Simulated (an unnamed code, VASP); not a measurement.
ZnO: VASP beside the unnamed code

```
Zn O
1.0
     3.23520    0.00000    0.00000
    -1.61760    2.80176    0.00000
     0.00000    0.00000    5.21142
Zn O
2 2
Direct
  0.33333 0.66667 0.49969
  0.66667 0.33333 0.99969
  0.66667 0.33333 0.37932
  0.33333 0.66667 0.87932
```

Alike in both runs: functional r2SCAN; k mesh 12 × 12 × 6; occupations fermi-dirac, width 0.1 eV; no spin polarisation.

The unnamed code relaxed the structure, and its values are those at the end. VASP's run is a single point on that final structure, the one shown.

|  | VASP | unnamed code |
| --- | --- | --- |
| version | VASP 6.6.1 | unnamed code |
| potentials or method | VASP PAW PBE potentials, release 64 (Zn, O) | PAW with the unnamed code's default frozen-core files, scalar-relativistic |
| plane-wave cutoff (eV) | 520 | 500 |
| valence electrons in the cell | 36 | 36 |

The unnamed code gave:

| Property | Result |
| --- | --- |
| pressure (GPa) | 0.0 |
| rms of the force components (eV/Å) | 0.000 |

What did VASP give for the same quantities?

Pressure (GPa): 1.0; rms of the force components (eV/Å): 0.006.

VASP's potentials were made for PBE, not for r2SCAN. The functional is the same, so the differences come from potentials, cutoffs and numerics.

Time and hardware:

- unnamed code: 102 s of wall time on 1 thread of an Arm Neoverse V1, started by `dft run input.yaml --threads 1 --pin off --max-ram 3072MiB --backend cpu --events-out ev --progress --plain --runs-dir out`.

Each time is that of a single run on a shared host, so it is rough. The unnamed code's time covers its whole relaxation, of 6 steps. The unnamed code was a development build. These times show the scale of the cost.
